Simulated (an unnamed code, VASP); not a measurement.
# Sn3Se2S in VASP and in the unnamed code

The input POSCAR:

```
Sn3Se2S
1.0
    4.2375479897      0.0000000000      0.0000000000
   -2.1187739949      3.6698242089      0.0000000000
    0.0000000000      0.0000000000     10.3723161000
Sn Se S
3 2 1
Direct
    0.0000000000      0.0000000000      0.0000000000
    0.3333333333      0.6666666667      0.6577310000
    0.6666666667      0.3333333333      0.3422690000
    0.6666666667      0.3333333333      0.8289100000
    0.3333333333      0.6666666667      0.1710900000
    0.0000000000      0.0000000000      0.5000000000
```

The input INCAR.step1:

```
PREC = Accurate
ENCUT = 520
ISMEAR = 0
SIGMA = 0.02
LREAL = F
LASPH = T
NELM = 100
NBANDS = 39
GGA = PE
ALGO = Normal
EDIFF = 1E-4
LWAVE = T
LCHARG = F
```

File INCAR.step2:

```
PREC = Accurate
ENCUT = 520
EDIFF = 1E-6
ISMEAR = 0
SIGMA = 0.02
LREAL = F
LASPH = T
NELM = 100
ALGO = Normal
ISIF = 2
LWAVE = F
LCHARG = F
METAGGA = R2SCAN
LMIXTAU = T
NBANDS = 39
ISTART = 1
```

Contents of KPOINTS:

```
Automatic mesh
0
Gamma
  12 12 4
```

Input for the unnamed code:

```yaml
crystal:
  lattice:
    - [4.2375479897, 0.0, 0.0]
    - [-2.1187739949, 3.6698242089, 0.0]
    - [0.0, 0.0, 10.3723161]
  atoms:
    - { symbol: Sn, position: [0.0, 0.0, 0.0] }
    - { symbol: Sn, position: [0.3333333333, 0.6666666667, 0.657731] }
    - { symbol: Sn, position: [0.6666666667, 0.3333333333, 0.342269] }
    - { symbol: Se, position: [0.6666666667, 0.3333333333, 0.82891] }
    - { symbol: Se, position: [0.3333333333, 0.6666666667, 0.17109] }
    - { symbol: S, position: [0.0, 0.0, 0.5] }
basis:
  ecutwfc: 500
kpoints:
  mp_grid: { grid: [12, 12, 4] }
  band_path:
    path:
      - [[0.0, 0.0, 0.0], [0.5, 0.0, 0.0], [0.33333333, 0.33333333, 0.0], [0.0, 0.0, 0.0], [0.0, 0.0, 0.5], [0.5, 0.0, 0.5], [0.33333333, 0.33333333, 0.5], [0.0, 0.0, 0.5]]
      - [[0.5, 0.0, 0.5], [0.5, 0.0, 0.0]]
      - [[0.33333333, 0.33333333, 0.5], [0.33333333, 0.33333333, 0.0]]
    npoints: 14
hamiltonian:
  xc: r2scan
scf:
  occupations: { method: gaussian, width: 0.02 }
  n_extra_bands: 15
output:
  forces: true
  stress: true
  eigenvalues: true
  populations: true
  dos: { projected: true, de: 0.02, nscf_kmesh: { grid: [18, 18, 6] } }
  bader: true
  write_density: true
  write_potential: true
  elf: true
  volumetric_format: npy
```

Alike in both runs: task single point; functional r2SCAN; k mesh 12 × 12 × 4; occupations gaussian, width 0.02 eV; no spin polarisation.

|  | VASP | unnamed code |
| --- | --- | --- |
| version | VASP 6.6.1 | unnamed code |
| potentials or method | VASP PAW PBE potentials, release 64 (Sn_d, Se, S) | scalar-relativistic, plane waves, PAW |
| plane-wave cutoff (eV) | 520 | 500 |
| valence electrons in the cell | 60 | 80 |

```tsv
	VASP	unnamed code	unnamed code less VASP
gap on the k mesh at the Fermi level (eV)	0.37	0.37	+0.001
least direct gap on the mesh (eV)	0.37	0.37	+0.002
pressure (GPa)	-1.1	-1.1	+0.01
rms of the force components (eV/Å)	0.005	0.005	-0.0006
```

VASP's potentials were made for PBE, not for r2SCAN. Atom by atom the forces differ by 0.001 eV/Å (rms over components). The functional is the same, so the differences come from potentials, cutoffs and numerics. VASP's potentials hold 60 valence electrons a cell and the unnamed code's 80, so a difference there can come from the potentials and not from the codes.

Cost of the runs:

- unnamed code: 34 s of wall time on 4 threads of an Intel Xeon 6975P-C (Granite Rapids), started by `dft run input.yaml --threads 4 --pin off --max-ram 8192MiB --backend cpu --events-out ev --progress --plain --runs-dir out`.

Each time is that of a single run on a host shared with other jobs, which can slow it. A run may also have computed things that aren't shown. The unnamed code was a development build.
